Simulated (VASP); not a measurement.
The system is TlCl.

```
Tl Cl
1.0
     3.83400    0.00000    0.00000
     0.00000    3.83400    0.00000
     0.00000    0.00000    3.83400
Tl Cl
1 1
Direct
  0.00000 0.00000 0.00000
  0.50000 0.50000 0.50000
```

```yaml
Program: VASP 6.6.1
Task: relaxation of cell and atoms
Functional: BLYP
Dispersion: D3(BJ)
Potentials_or_basis: VASP PAW PBE potentials, release 64 (Tl_d, Cl)
Cutoff: 500 eV
k_mesh: 7 × 7 × 7
Occupations: fermi-dirac, width 0.05 eV
Spin: no spin polarisation
```

At the start: pressure 1.7 GPa; volume 28.18 Å³/atom.

Task: How do energy, volume and symmetry change on relaxing?

Result: Over 9 steps the energy falls by 150.0 meV/atom and the volume is 34.95 Å³/atom (+24.0 %); space group Pm-3m (No. 221, to 0.05 Å).

The path:
```tsv
step	energy change (eV)	largest force (eV/Å)	pressure (GPa)	volume (Å³)
1	0.0000	0.0000	1.73	56.36
2	-0.0837	0.0000	7.72	58.87
3	-0.1399	0.0000	3.74	64.77
4	-0.1262	0.0000	-4.72	77.72
5	-0.2998	0.0000	0.37	69.73
6	-0.2989	0.0000	-0.86	70.30
7	-0.2210	0.0000	7.55	66.83
8	-0.2999	0.0000	-0.25	70.00
9	-0.3000	0.0000	-0.01	69.90
```

Final structure:
```cif
data_structure
_symmetry_space_group_name_H-M 'P 1'
_symmetry_Int_Tables_number 1
_cell_length_a 4.1193
_cell_length_b 4.1193
_cell_length_c 4.1193
_cell_angle_alpha 90.000
_cell_angle_beta 90.000
_cell_angle_gamma 90.000
_cell_volume 69.90
loop_
_atom_site_label
_atom_site_type_symbol
_atom_site_fract_x
_atom_site_fract_y
_atom_site_fract_z
_atom_site_occupancy
Tl1 Tl 0.00000 0.00000 0.00000 1
Cl1 Cl 0.50000 0.50000 0.50000 1
```

Caveat: the volume moved by over 15 % at a fixed basis, so the end points are rough; the PAW data sets were made with another functional, which shifts forces and pressure a little; the volume moved by +24 % from the deposited cell, more than functionals usually miss.

The BLYP+D3(BJ) cell relaxation behind this (2 atoms in its input) took 86 s of wall time on one MPI rank of Intel Xeon 6975P-C (Granite Rapids). Launch command: `mpirun -np 1 vasp_std > vasp.out`. The host was shared with other jobs.
